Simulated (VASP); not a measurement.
# Cu18N in VASP: notebook

Cu18N is run at these levels: PBE+D3(BJ); tasks: single point.

Program: VASP 6.6.1. These are calculated values, not measurements. Logs are shortened: lines on timing, memory, paths and dates and some standing lists are left out, and cuts for length are marked.

## 1. The cell of the first run

The cell holds a slab with vacuum, 19 atoms: a = 10.830 Å, b = 5.105 Å, c = 15.553 Å, α = 90.00°, β = 90.00°, γ = 90.00°.

## 2. Single point, PBE+D3(BJ)

Contents of INCAR:

```
SYSTEM = Cu18N
PREC = Accurate
ENCUT = 520
EDIFF = 1E-6
ISMEAR = -1
SIGMA = 0.05
LREAL = Auto
LASPH = .True.
NELM = 60
ALGO = Normal
ISIF = 2
LWAVE = .False.
LCHARG = .True.
GGA = PE
IVDW = 12
LELF = .True.
LVHAR = .True.
NBANDS = 116
```

Contents of KPOINTS:

```
regular mesh
0
Gamma
  2 3 1
  0 0 0
```

Contents of POSCAR:

```
Cu18N
1.0
   10.8300000000      0.0000000000      0.0000000000
    0.0000000000      5.1053110000      0.0000000000
    0.0000000000      0.0000000000     15.5526550000
Cu N
18 1
Direct
    0.0000000000      0.0000000000      0.0642977035
    0.3333333333      0.0000000000      0.0642977035
    0.6666666667      0.0000000000      0.0642977035
    0.0000000000      0.5000087164      0.0642977035
    0.3333333333      0.5000087164      0.0642977035
    0.6666666667      0.5000087164      0.0642977035
    0.1643490305      0.2485059186      0.1430366712
    0.4987811634      0.2637645385      0.1392109579
    0.8309510619      0.2419049496      0.1454606947
    0.1671468144      0.7398961591      0.1392045281
    0.5002031394      0.7425992266      0.1413006332
    0.8326408126      0.7747618118      0.1466116235
    0.0047553093      0.0044071752      0.2258521134
    0.3389196676     -0.0037803769      0.2174676928
    0.6515881810      0.0113411308      0.2224443351
    0.0099538319      0.4982850212      0.2285397574
    0.3279501385      0.5039066180      0.2169404516
    0.6643120960      0.4870418276      0.2275109941
    0.8324284395      0.4820666165      0.2368663100
```

Potentials or basis: VASP PAW PBE potentials, release 64 (Cu, N).

The run is started by

```
> cat potpaw_PBE.64/Cu/POTCAR potpaw_PBE.64/N/POTCAR > POTCAR
> mpirun -np 1 vasp_std > vasp.out
```

OUTCAR:

```text
SYSTEM = Cu18N
   PREC = Accurate
   ENCUT = 520
   EDIFF = 1E-6
   ISMEAR = -1
   LREAL = Auto
   LASPH = .True.
   NELM = 60
   ISIF = 2
   GGA = PE
   IVDW = 12
 IVDW          = 12

 ion  position               nearest neighbor table
   1  0.000  0.000  0.064-  12 2.50   7 2.51  13 2.51  10 2.53   9 2.54   4 2.55   4 2.55
   2  0.333  0.000  0.064-  14 2.38  10 2.52   8 2.53  11 2.54   7 2.54   5 2.55   5 2.55
   3  0.667  0.000  0.064-  15 2.47  12 2.49   9 2.51  11 2.53   8 2.54   6 2.55   6 2.55
   4  0.000  0.500  0.064-  10 2.48   7 2.51   1 2.55   1 2.55  16 2.56   9 2.58  12 2.63
   5  0.333  0.500  0.064-  17 2.37   8 2.45  10 2.47  11 2.50   7 2.55   2 2.55   2 2.55
   6  0.667  0.500  0.064-   8 2.47  11 2.49  18 2.54   9 2.55   3 2.55   3 2.55  12 2.61
   7  0.164  0.249  0.143-  17 2.48  16 2.49  13 2.49   1 2.51  10 2.51   4 2.51   2 2.54   5 2.55
                            14 2.56  10 2.60
   8  0.499  0.264  0.139-  11 2.44   5 2.45  15 2.46   6 2.47  14 2.52   2 2.53  17 2.53  18 2.53
                             3 2.54  11 2.66
   9  0.831  0.242  0.145-  19 1.88  12 2.39   3 2.51  18 2.54   1 2.54   6 2.55  13 2.56  15 2.57
                             4 2.58  16 2.67  12 2.72
  10  0.167  0.740  0.139-  17 2.44   5 2.47   4 2.48   7 2.51  16 2.52   2 2.52   1 2.53  14 2.58
                            13 2.59   7 2.60
  11  0.500  0.743  0.141-   8 2.44  14 2.48  15 2.48   6 2.49   5 2.50  17 2.52   3 2.53   2 2.54
                            18 2.58   8 2.66
  12  0.833  0.775  0.147-  19 2.05   9 2.39   3 2.49   1 2.50  13 2.52  15 2.59   6 2.61   4 2.63
                            18 2.66  16 2.70   9 2.72
  13  0.005  0.004  0.226-   7 2.49   1 2.51  16 2.52  12 2.52   9 2.56  16 2.58  10 2.59
  14  0.339  0.996  0.217-   2 2.38  11 2.48  17 2.52   8 2.52   7 2.56  10 2.58  17 2.59
  15  0.652  0.011  0.222-  18 2.43   8 2.46   3 2.47  11 2.48   9 2.57  12 2.59  18 2.68
  16  0.010  0.498  0.229-  19 1.93   7 2.49  10 2.52  13 2.52   4 2.56  13 2.58   9 2.67  12 2.70

  17  0.328  0.504  0.217-   5 2.37  10 2.44   7 2.48  14 2.52  11 2.52   8 2.53  14 2.59
  18  0.664  0.487  0.228-  19 1.83  15 2.43   8 2.53   6 2.54   9 2.54  11 2.58  12 2.66  15 2.68

  19  0.832  0.482  0.237-  18 1.83   9 1.88  16 1.93  12 2.05

  LATTYP: Found a simple orthorhombic cell.
 ALAT       =     5.1053110000
 B/A-ratio  =     2.1213203270
 C/A-ratio  =     3.0463677923

  Lattice vectors:

 A1 = (   0.0000000000,  -5.1053110000,   0.0000000000)
 A2 = (  10.8300000000,   0.0000000000,   0.0000000000)
 A3 = (   0.0000000000,   0.0000000000,  15.5526550000)

Analysis of symmetry for initial positions (statically):
=====================================================================
 Subroutine PRICEL returns:
 Original cell was already a primitive cell.

 Routine SETGRP: Setting up the symmetry group for a
 simple orthorhombic supercell.

 Subroutine GETGRP returns: Found  1 space group operations
 (whereof  1 operations were pure point group operations)
 out of a pool of  8 trial point group operations.

The static configuration has the point symmetry C_1 .

Analysis of symmetry for dynamics (positions and initial velocities):
=====================================================================
 Subroutine PRICEL returns:
 Original cell was already a primitive cell.

 Routine SETGRP: Setting up the symmetry group for a
 simple orthorhombic supercell.

 Subroutine GETGRP returns: Found  1 space group operations
 (whereof  1 operations were pure point group operations)
 out of a pool of  8 trial point group operations.

The dynamic configuration has the point symmetry C_1 .

 Subroutine INISYM returns: Found  1 space group operations
 (whereof  1 operations are pure point group operations),
 and found     1 'primitive' translations

----------------------------------------------------------------------------------------

                                     Primitive cell

  volume of cell :     859.9144

  direct lattice vectors                    reciprocal lattice vectors
    10.830000000  0.000000000  0.000000000     0.092336103  0.000000000  0.000000000
     0.000000000  5.105311000  0.000000000     0.000000000  0.195874453  0.000000000
     0.000000000  0.000000000 15.552655000     0.000000000  0.000000000  0.064297704

  length of vectors
    10.830000000  5.105311000 15.552655000     0.092336103  0.195874453  0.064297704

  position of ions in fractional coordinates (direct lattice)
     0.000000000  0.000000000  0.064297704
     0.333333333  0.000000000  0.064297704
     0.666666667  0.000000000  0.064297704
     0.000000000  0.500008716  0.064297704
     0.333333333  0.500008716  0.064297704
     0.666666667  0.500008716  0.064297704
[... 11 lines left out ...]
     0.664312096  0.487041828  0.227510994
     0.832428439  0.482066616  0.236866310

  ion indices of the primitive-cell ions
   primitive index   ion index
                 1           1
                 2           2
                 3           3
                 4           4
                 5           5
                 6           6
[... 11 lines left out ...]
                18          18
                19          19

----------------------------------------------------------------------------------------

 KPOINTS: regular mesh

Automatic generation of k-mesh.
 Grid dimensions read from file:
 generate k-points for:    2    3    1

 Generating k-lattice:

  Cartesian coordinates                     Fractional coordinates (reciprocal lattice)
     0.046168052  0.000000000  0.000000000     0.500000000  0.000000000  0.000000000
     0.000000000  0.065291484  0.000000000     0.000000000  0.333333333  0.000000000
     0.000000000  0.000000000  0.064297704     0.000000000  0.000000000  1.000000000

  Length of vectors
     0.046168052  0.065291484  0.064297704

  Shift w.r.t. Gamma in fractional coordinates (k-lattice)
     0.000000000  0.000000000  0.000000000

 Subroutine IBZKPT returns following result:
 ===========================================

 Found      4 irreducible k-points:

 Following reciprocal coordinates:
            Coordinates               Weight
  0.000000  0.000000  0.000000      1.000000
  0.500000  0.000000  0.000000      1.000000
  0.000000  0.333333  0.000000      2.000000
  0.500000  0.333333  0.000000      2.000000
   k-points           NKPTS =      4   k-points in BZ     NKDIM =      4   number of bands    NBANDS=    116
   number of dos      NEDOS =    301   number of ions     NIONS =     19
   total plane-waves  NPLWV = 403200
   dimension x,y,z NGX =    84 NGY =   40 NGZ =  120
   dimension x,y,z NGXF=   168 NGYF=   80 NGZF=  240
   ions per type =              18   1
   NGX,Y,Z   is equivalent  to a cutoff of  12.89, 13.03, 12.83 a.u.
   NGXF,Y,Z  is equivalent  to a cutoff of  25.79, 26.05, 25.65 a.u.
 SYSTEM =  Cu18N
   PREC   = accura    normal or accurate (medium, high low for compatibility)
   ISTART =      0    job   : 0-new  1-cont  2-samecut
   ICHARG =      2    charge: 1-file 2-atom 10-const
   ISPIN  =      1    spin polarized calculation?
   LNONCOLLINEAR =      F non collinear calculations
   LSORBIT =      F    spin-orbit coupling
   LASPH  =      T    aspherical Exc in radial PAW
   ENCUT  =  520.0 eV  38.22 Ry    6.18 a.u.  20.14  9.49 28.92*2*pi/ulx,y,z
   NELM   =     60;   NELMIN=  2; NELMDL= -5     # of ELM steps
   EDIFF  = 0.1E-05   stopping-criterion for ELM
   LREAL  =      T    real-space projection
   EDIFFG = 0.1E-04   stopping-criterion for IOM
   NSW    =      0    number of steps for IOM
   IBRION =     -1    ionic relax: 0-MD 1-quasi-New 2-CG
   NFREE  =      0    steps in history (QN), initial steepest desc. (CG)
   ISIF   =      2    stress and relaxation
   ISYM   =      2    0-nonsym 1-usesym 2-fastsym
   POTIM  = 0.5000    time-step for ionic-motion
   TEBEG  =    0.0;   TEEND  =   0.0 temperature during run
   PSTRESS=    0.0 pullay stress
   NELECT =     203.0000    total number of electrons
   NUPDOWN=      -1.0000    fix difference up-down
   EMIN   =  10.00;   EMAX   =-10.00  energy-range for DOS
   EFERMI =   0.00;   METHOD = LEGACY
   ISMEAR =    -1;   SIGMA  =   0.05  broadening in eV -4-tet -1-fermi 0-gaus
   EFERMI_NEDOS =   21; number of points for ismear=-14 and -15
   IALGO  =     38    algorithm
   IMIX   =      4    mixing-type and parameters
     AMIX     =   0.40;   BMIX     =  1.00
     AMIX_MAG =   1.60;   BMIX_MAG =  1.00
  volume/ion in A,a.u.               =      45.26       305.42
  Fermi-wavevector in a.u.,A,eV,Ry     =   1.011785  1.911997 13.928418  1.023710
  Thomas-Fermi vector in A             =   2.144856
   LORBIT       =      0    0 simple, 1 ext, 2 COOP (PROOUT), +10 PAW based schemes
   GGA     = PE    functional components
   LHFCALC =     F    Hartree Fock is set to
   AEXX    =    0.0000 exact exchange contribution
   IVDW    =    12    specifies the selected vdW correction
   LEPSILON=     F    determine dielectric tensor
   LRPA    =     F    only Hartree local field effects (RPA)
 non-spin polarized calculation
  energy-cutoff  :      520.00
  volume of cell :      859.91
 maximum number of plane-waves:     23208
 NGX is ok and might be reduce to    84

 number of electron     202.9999928 magnetization

 Free energy of the ion-electron system (eV)
  ---------------------------------------------------
  ext. energy  EPLUGINS =         0.00000000
  ---------------------------------------------------
  free energy    TOTEN  =       -63.23216996 eV

  energy without entropy =      -63.15706886  energy(sigma->0) =      -63.19461941

 E-fermi :  -1.3336     XC(G=0):  -4.4577

 val. band max:       -1.3535711473   @ k =   0.5000   0.3333   0.0000
 cond. band min:      -1.1252873263   @ k =   0.0000   0.3333   0.0000
 fundamental gap:      0.2282838211
 Fermi energy:        -1.3335886806

 k-point     1 :       0.0000    0.0000    0.0000
  band No.  band energies     occupation
      1     -15.9166      2.00000
      2      -8.9703      2.00000
      3      -8.0985      2.00000
      4      -7.6426      2.00000
      5      -6.9339      2.00000
      6      -6.4174      2.00000
[... 105 lines left out ...]
    112       1.2933      0.00000
    113       1.6894      0.00000
[... 346 lines left out ...]
    112       1.7630      0.00000
    113       1.8940      0.00000
 [bands above 113 left out]

------------------------ aborting loop because EDIFF is reached ----------------------------------------

 Edisp (eV)   -5.19855

 E8    (eV) :    -2.3471

  FORCE on cell =-STRESS in cart. coord.  units (eV):
  Direction    XX          YY          ZZ          XY          YZ          ZX
  --------------------------------------------------------------------------------------
  -------------------------------------------------------------------------------------
  Total      -8.98916   -12.87849     1.30121    -0.05886     1.07515     0.35848
  in kB     -16.74844   -23.99498     2.42438    -0.10967     2.00320     0.66792
  external pressure =      -12.77 kB  Pullay stress =        0.00 kB

 VOLUME and BASIS-vectors are now :
 -----------------------------------------------------------------------------
  energy-cutoff  :      520.00
  volume of cell :      859.91
      direct lattice vectors                 reciprocal lattice vectors
    10.830000000  0.000000000  0.000000000     0.092336103  0.000000000  0.000000000
     0.000000000  5.105311000  0.000000000     0.000000000  0.195874453  0.000000000
     0.000000000  0.000000000 15.552655000     0.000000000  0.000000000  0.064297704

 POSITION                                       TOTAL-FORCE (eV/Angst)
 -----------------------------------------------------------------------------------
      0.00000      0.00000      1.00000        -0.110945      0.000130      0.082425
      3.61000      0.00000      1.00000        -0.023841      0.014939     -0.217345
      7.22000      0.00000      1.00000         0.009877      0.003758     -0.061040
      0.00000      2.55270      1.00000        -0.052945     -0.001625      0.061573
      3.61000      2.55270      1.00000        -0.081743     -0.035033     -0.439031
      7.22000      2.55270      1.00000         0.042216      0.094595     -0.037870
[... 11 lines left out ...]
      7.19450      2.48650      3.53840        -0.596382      0.573192     -0.018525
      9.01520      2.46110      3.68390         0.879620      0.739447      0.129342
 -----------------------------------------------------------------------------------
    total drift:                               -0.007511      0.004237      0.007844

  FREE ENERGIE OF THE ION-ELECTRON SYSTEM (eV)
  ---------------------------------------------------
  free  energy   TOTEN  =       -68.4307194793 eV

  energy  without entropy=      -68.3556183761  energy(sigma->0) =      -68.39316893
```

Wall time 15 min (1 thread of AMD EPYC 9R45 (Zen 5), shared host); peak memory 0.86 GiB.

What came out:

| Item | Value |
| --- | --- |
| Free energy | -68.4307 eV |
| Largest force | 1.156 eV/Å |
| Band gap on the k mesh | zero (an odd number of electrons rules out a gap without spin polarisation) |
| Dispersion energy per atom | -0.274 eV |

Forces in eV/Å, atoms in the order of the input:
```
Cu  -0.111  0.000  0.082
Cu  -0.024  0.015 -0.217
Cu   0.010  0.004 -0.061
Cu  -0.053 -0.002  0.062
Cu  -0.082 -0.035 -0.439
Cu   0.042  0.095 -0.038
Cu   0.097 -0.163 -0.090
Cu   0.041 -0.376  0.064
Cu   0.257 -0.183 -0.448
Cu  -0.287  0.417  0.134
Cu   0.155  0.232  0.014
Cu  -0.011 -0.822  0.275
Cu   0.229 -0.173 -0.151
Cu  -0.131  0.151  0.201
Cu  -0.063 -0.466  0.076
Cu  -0.508  0.167 -0.047
Cu   0.156 -0.174  0.472
Cu  -0.596  0.573 -0.019
N    0.880  0.739  0.129
```

Caveat: the k points lie up to 0.41 Å⁻¹ apart, too coarse for converged energies and pressures of a metal; there is no dipole correction, which matters where the two faces differ. With open d or f shells a metallic result of PBE can be an artefact of self-interaction; +U or a hybrid may open a gap.

## 3. Single point, PBE+D3(BJ)

Contents of INCAR:

```
SYSTEM = Cu18N
ALGO = Normal ; EDIFF = 1E-7
ENCUT = 520 ; GGA = PE
ISIF = 2 ; ISMEAR = -1
IVDW = 12 ; LASPH = .True.
LCHARG = .False. ; LREAL = Auto
LWAVE = .False. ; NBANDS = 116
NELM = 60 ; PREC = Accurate
SIGMA = 0.05
```

Contents of KPOINTS:

```
k-points
0
Gamma
  2 3 1
  0 0 0
```

Contents of POSCAR:

```
Cu18N
1.0
   10.8300000000      0.0000000000      0.0000000000
    0.0000000000      5.1053110000      0.0000000000
    0.0000000000      0.0000000000     15.5526550000
Cu N
18 1
Direct
    0.0000000000      0.0000000000      0.0642977035
    0.3333333333      0.0000000000      0.0642977035
    0.6666666667      0.0000000000      0.0642977035
    0.0000000000      0.5000087164      0.0642977035
    0.3333333333      0.5000087164      0.0642977035
    0.6666666667      0.5000087164      0.0642977035
    0.1670452447      0.2574573811      0.1445476673
    0.4991689751      0.2615315698      0.1396096036
    0.8310618652      0.2469193356      0.1431202582
    0.1678578024      0.7314931451      0.1409469959
    0.4942474608      0.7501795679      0.1429788033
    0.8352816251      0.7697474258      0.1490034981
    0.0068421053      0.0047205743      0.2235566853
    0.3393905817     -0.0029381168      0.2189465400
    0.6502954755      0.0141225481      0.2223414587
    0.0060295476      0.4995582052      0.2260514362
    0.3271375808      0.5032994072      0.2185157454
    0.6646722068      0.4820078542      0.2296906863
    0.8295106187      0.4694523017      0.2415214637
```

Potentials or basis: VASP PAW PBE potentials, release 64 (Cu, N).

The run is started by

```
> cat potpaw_PBE.64/Cu/POTCAR potpaw_PBE.64/N/POTCAR > POTCAR
> mpirun -np 1 vasp_std > vasp.out
```

Wall time 15 min (1 thread of AMD EPYC 9R45 (Zen 5), shared host); peak memory 0.87 GiB.

Results (log left out):

```yaml
Free_energy: -68.3201 eV
Largest_force: 1.419 eV/Å
Band_gap_on_the_k_mesh: zero (an odd number of electrons rules out a gap without spin polarisation)
Dispersion_energy_per_atom: -0.273 eV
```

Forces in eV/Å, atoms in the order of the input:
```
Cu  -0.025  0.008  0.096
Cu  -0.162  0.049 -0.160
Cu   0.038 -0.085  0.025
Cu  -0.027 -0.009 -0.036
Cu   0.004 -0.047 -0.412
Cu  -0.083  0.199  0.112
Cu  -0.101 -0.643 -0.196
Cu  -0.043 -0.104  0.019
Cu   0.206 -0.359 -0.251
Cu  -0.326  0.900  0.033
Cu   0.680 -0.151 -0.086
Cu  -0.280 -0.579  0.192
Cu   0.219 -0.108 -0.035
Cu  -0.295  0.223  0.210
Cu   0.044 -0.675  0.070
Cu  -0.495  0.079  0.166
Cu   0.356 -0.167  0.507
Cu  -0.956  0.793 -0.194
N    1.246  0.676 -0.061
```

Levels at points of the mesh, in eV from the Fermi level:
| k point | band 97 | band 98 | band 99 | band 100 | band 101 | band 102 | band 103 | band 104 | band 105 | band 106 |
| --- | --- | --- | --- | --- | --- | --- | --- | --- | --- | --- |
| (0.00, 0.00, 0.00) | -0.99 | -0.83 | -0.71 | -0.60 | -0.02 | 0.31 | 0.40 | 0.50 | 0.76 | 0.92 |
| (0.50, 0.00, 0.00) | -1.02 | -0.80 | -0.63 | -0.57 | 0.23 | 0.37 | 0.43 | 0.86 | 0.96 | 0.98 |

Caveat: the k points lie up to 0.41 Å⁻¹ apart, too coarse for converged energies and pressures of a metal; there is no dipole correction, which matters where the two faces differ.

The gap in the log of VASP goes by the Fermi energy; the results here count the filled bands.